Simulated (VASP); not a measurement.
# Ag: single point with PBEsol

The system is Ag.

```
CELL_PARAMETERS angstrom
0.00000 2.02718 2.02718
2.02718 0.00000 2.02718
2.02718 2.02718 0.00000
ATOMIC_POSITIONS crystal
Ag 0.00000 0.00000 0.00000
```

- Program: VASP 6.6.1
- Task: single point
- Functional: PBEsol
- Potentials or basis: VASP PAW PBE potentials, release 64 (Ag)
- Cutoff: 500 eV
- k mesh: 18 × 18 × 18
- Occupations: gaussian, width 0.1 eV
- Spin: no spin polarisation

```
Pressure               : -0.2 GPa
Band gap on the k mesh : zero (an odd number of electrons rules out a gap without spin polarisation)
```

Levels at points of the mesh, in eV from the Fermi level:
```
           k point  band 3  band 4  band 5  band 6  band 7  band 8  band 9  band 10
(0.00, 0.00, 0.00)   -4.81   -4.81   -3.71   -3.71   16.08   19.79   19.79    19.79
(0.50, 0.00, 0.00)   -4.83   -2.88   -2.88   -0.47    3.76   15.32   18.10    18.10
(0.50, 0.50, 0.00)   -2.91   -2.67   -2.67    1.57    6.95   10.77   10.77    17.49
```

Wall time 59 s on 1 thread of Intel Xeon 8259CL, with other jobs on the host, peak memory 0.14 GiB.

Caveat: the PAW data sets were made with another functional, which shifts forces and pressure a little.
